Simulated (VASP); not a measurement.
Set up this calculation in VASP 6.6.1, as the native input.

```yaml
Task: single point
Functional: r2SCAN
Potentials_or_basis: VASP PAW PBE potentials, release 64 (Fe)
Cutoff: 520 eV
k_mesh: 12 × 12 × 6
Occupations: gaussian, width 0.1 eV
Spin: collinear spin, ferromagnetic start
Starting_moments: "[3.08, 3.08] μB"
Dipole_correction: no
Further_INCAR_settings: ALGO = Normal; EDIFF = 1e-06; NBANDS = 19
```

The system is Fe.

```
CELL_PARAMETERS angstrom
2.53170 0.00000 0.00000
-1.26585 2.19252 0.00000
0.00000 0.00000 4.38056
ATOMIC_POSITIONS crystal
Fe 0.33333 0.66667 0.25000
Fe 0.66667 0.33333 0.75000
```

This isn't the form of Fe at room conditions, which is bcc.

One way to write it, as run:

POSCAR

```
Fe
1.0
    2.5316988549      0.0000000000      0.0000000000
   -1.2658494275      2.1925155231      0.0000000000
    0.0000000000      0.0000000000      4.3805589517
Fe
2
Direct
    0.3333333333      0.6666666667      0.2500000000
    0.6666666667      0.3333333333      0.7500000000
```

INCAR.step1

```
  PREC = Accurate
  ENCUT = 520
  ISMEAR = 0
  SIGMA = 0.1
  LREAL = F
  LASPH = T
  NELM = 150
  ISPIN = 2
  MAGMOM = 3.08 3.08
  LMAXMIX = 4
  NBANDS = 19
  GGA = PE
  ALGO = Normal
  EDIFF = 1E-4
  LWAVE = T
  LCHARG = F
```

INCAR.step2

```
  PREC = Accurate
  ENCUT = 520
  EDIFF = 1E-6
  ISMEAR = 0
  SIGMA = 0.1
  LREAL = F
  LASPH = T
  NELM = 150
  ALGO = Normal
  ISIF = 2
  LWAVE = F
  LCHARG = F
  ISPIN = 2
  MAGMOM = 3.08 3.08
  LORBIT = 11
  LMAXMIX = 4
  METAGGA = R2SCAN
  LMIXTAU = T
  NBANDS = 19
  ISTART = 1
```

KPOINTS

```
regular mesh
0
Gamma
  12 12 6
```

Potentials or basis: VASP PAW PBE potentials, release 64 (Fe).

The run is started by

```console
$ cat potpaw_PBE.64/Fe/POTCAR > POTCAR
$ cp INCAR.step1 INCAR
$ mpirun -np 1 vasp_std > vasp.out
$ cp INCAR.step2 INCAR
$ mpirun -np 1 vasp_std > vasp.out
```

It gave:

* Pressure: 0.0 GPa
* Net moment: 5.54 μB per cell
* Site moments: Fe +2.81 μB
* Valence electrons inside the program's atomic spheres: Fe 7.15

Caveat: the PAW data sets were made with another functional, which shifts forces and pressure a little.

Run time: 4.3 min on 1 thread of Intel(R) Xeon(R) 6975P-C (Granite Rapids), on a shared host, peak memory 0.19 GiB.
